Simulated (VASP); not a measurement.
Input of a VASP 6.6.1 run:

POSCAR

```
GaN
1.0
    3.1830984299      0.0000000000      0.0000000000
   -1.5915492150      2.7566441030      0.0000000000
    0.0000000000      0.0000000000      5.1835962425
Ga N
2 2
Direct
    0.3333333333      0.6666666667      1.0328704501
    0.6666666667      0.3333333333      0.4653497591
    0.3333333333      0.6666666667      0.3789772820
    0.6666666667      0.3333333333      0.8728025088
```

The input INCAR.step1:

```
SYSTEM = GaN
PREC = Accurate
ENCUT = 520
ISMEAR = 0
SIGMA = 0.05
LREAL = .FALSE.
LASPH = .TRUE.
NELM = 100
NBANDS = 26
GGA = PE
ALGO = Normal
EDIFF = 1E-4
LWAVE = .TRUE.
LCHARG = .FALSE.
```

The input INCAR.step2:

```
SYSTEM = GaN
PREC = Accurate
ENCUT = 520
EDIFF = 1E-6
ISMEAR = 0
SIGMA = 0.05
LREAL = .FALSE.
LASPH = .TRUE.
NELM = 100
ALGO = Normal
ISIF = 2
LWAVE = .FALSE.
LCHARG = .TRUE.
METAGGA = R2SCAN
LMIXTAU = .TRUE.
LELF = .TRUE.
LVHAR = .TRUE.
NBANDS = 26
ISTART = 1
```

Contents of KPOINTS:

```
Automatic mesh
0
G
  12 12 6
  0 0 0
```

Potentials or basis: VASP PAW PBE potentials, release 64 (Ga_d, N).

Launch:

```console
$ cat potpaw_PBE.64/Ga_d/POTCAR potpaw_PBE.64/N/POTCAR > POTCAR
$ cp INCAR.step1 INCAR
$ mpirun -np 1 vasp_std > vasp.out
$ cp INCAR.step2 INCAR
$ mpirun -np 1 vasp_std > vasp.out
```

(1) What does it give for the largest force?

(2) What does it give for the pressure?

(3) Predict the band gap on the k mesh.

Answers

(1) 6.290 eV/Å.

(2) 5.5 GPa.

(3) 1.23 eV, direct.

Caveat: the cell differs from its parent crystal (mode 6 (335.5 1/cm) frozen in, largest displacement +0.175 Å); the PAW data sets were made with another functional, which shifts forces and pressure a little.

Run time: the r2SCAN single point behind this (4 atoms in its input) needed 5 min (wall time) on one MPI rank of Intel Xeon 6975P-C. The host was shared, so the time is rough.
